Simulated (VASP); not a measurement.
Si30P (a cell with a defect), 31 atoms in the cell. The cell holds a defect, 31 atoms: a = 9.474 Å, b = 9.474 Å, c = 9.474 Å, α = 109.47°, β = 109.47°, γ = 109.47°. 

```yaml
Program: VASP 6.6.1
Task: single point
Functional: LDA
Potentials_or_basis: VASP PAW LDA potentials, release 64 (Si, P)
Cutoff: 400 eV
k_mesh: 1 × 1 × 1, shifted
Occupations: fermi-dirac, width 0.01 eV
Spin: no spin polarisation
Dipole_correction: no
Charge: -1
Further_INCAR_settings: LREAL = Auto; ALGO = Normal; EDIFF = 1e-06; NBANDS = 84; NELECT = 126.0
```

Potentials or basis: VASP PAW LDA potentials, release 64 (Si, P).

The run is started by

```sh
$ cat potpaw_LDA.64/Si/POTCAR potpaw_LDA.64/P/POTCAR > POTCAR
$ mpirun -np 1 vasp_std > vasp.out
```

Hardware: 1 thread of Intel(R) Xeon(R) Processor (Emerald Rapids) (shared host).

Q: Estimate the wall time of this run.

A: Run time: 100 s on 1 thread of Intel(R) Xeon(R) Processor (Emerald Rapids), with other jobs on the host, peak memory 0.4 GiB. Counts: scf iterations 15, k points 1.
